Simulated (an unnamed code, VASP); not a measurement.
**Hg: VASP beside the unnamed code**

```
Hg
1.0
    -1.94208    1.93954    1.94002
     1.94208   -1.93954    1.94002
     1.94208    1.93954   -1.94002
Hg
1
Direct
  0.00000 0.00000 0.00000
```

Alike in both runs: functional PBE; k mesh 20 × 20 × 20; occupations gaussian, width 0.1 eV; no spin polarisation.

The unnamed code relaxed the structure, and its values are those at the end. VASP's run is a single point on that final structure, the one shown.

|  | VASP | unnamed code |
| --- | --- | --- |
| version | VASP 6.6.1 | unnamed code |
| potentials or method | VASP PAW PBE potentials, release 64 (Hg) | scalar-relativistic, plane waves, PAW |
| plane-wave cutoff (eV) | 500 | 420 |
| valence electrons in the cell | 12 | 20 |

VASP gave:

```
gap on the k mesh at the Fermi level (eV) : none
pressure (GPa)                            : 0.1
```

Question: Estimate the unnamed code's values.

Answer: gap on the k mesh at the Fermi level (eV): none; pressure (GPa): 0.0.

A gap of «none» marks a metal or a gap that the smearing closes. With one functional, cell and mesh, what is left measures potentials, basis and numerics. VASP's potentials hold 12 valence electrons a cell and the unnamed code's 20, so a difference there can come from the potentials and not from the codes.

Spin-orbit coupling is off throughout.

Run times:

- unnamed code: 10 min of wall time on 1 thread of an Intel Xeon at 2.5 GHz (Skylake/Cascade Lake), started by `dft run input.yaml --threads 1 --pin off --max-ram 2560MiB --backend cpu --events-out ev --progress --plain --runs-dir out`.

Each run was timed once on a host shared with other jobs, which can slow it. The unnamed code's time covers its whole relaxation, of 12 steps. The unnamed code was a development build. These times show the scale of the cost.
